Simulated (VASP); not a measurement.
Here is a VASP 6.6.1 calculation.

File INCAR:

```
SYSTEM = AlGaAs2
  PREC = Accurate
  ENCUT = 400
  EDIFF = 1E-6
  ISMEAR = -1
  SIGMA = 0.05
  LREAL = .False.
  LASPH = .True.
  NELM = 120
  ALGO = Normal
  ISIF = 2
  LWAVE = .False.
  LCHARG = .True.
  GGA = PS
  LELF = .True.
  LVHAR = .True.
  NBANDS = 21
  GGA_COMPAT = .False.
```

KPOINTS

```
regular mesh
0
Gamma
  6 6 4
  0 0 0
```

File POSCAR:

```
AlGaAs2
1.0
    3.9889253558      0.0000002887      0.0000000000
   -1.9944629279      3.4545105476      0.0000000000
    0.0000000000      0.0000000000      6.5806326721
Ga Al As
1 1 2
Direct
    0.3333330000      0.6666670000      0.0005430000
    0.6666670000      0.3333330000      0.4987190000
    0.3333330000      0.6666670000      0.3738600000
    0.6666670000      0.3333330000      0.8735550000
```

Potentials or basis: VASP PAW PBE potentials, release 64 (Ga_d, Al, As).

The run is started by

```sh
$ cat potpaw_PBE.64/Ga_d/POTCAR potpaw_PBE.64/Al/POTCAR potpaw_PBE.64/As/POTCAR > POTCAR
$ mpirun -np 1 vasp_std > vasp.out
```

Question: What does it give for the pressure?

Answer: 0.4 GPa.

Question: What does it give for the band gap on the k mesh?

Answer: 0.73 eV, direct.

Question: Predict the largest force.

Answer: 0.011 eV/Å.

Stress tensor (GPa, compression positive):
```
0.49 0.00 0.00
0.00 0.49 0.00
0.00 0.00 0.08
```

Caveat: the PAW data sets were made with another functional, which shifts forces and pressure a little.

Run time: the PBEsol single point behind this (4 atoms in its input) took 32 s (wall time) on one MPI rank of Intel Xeon Platinum 8259CL (Skylake/Cascade Lake). The host was shared with other jobs.
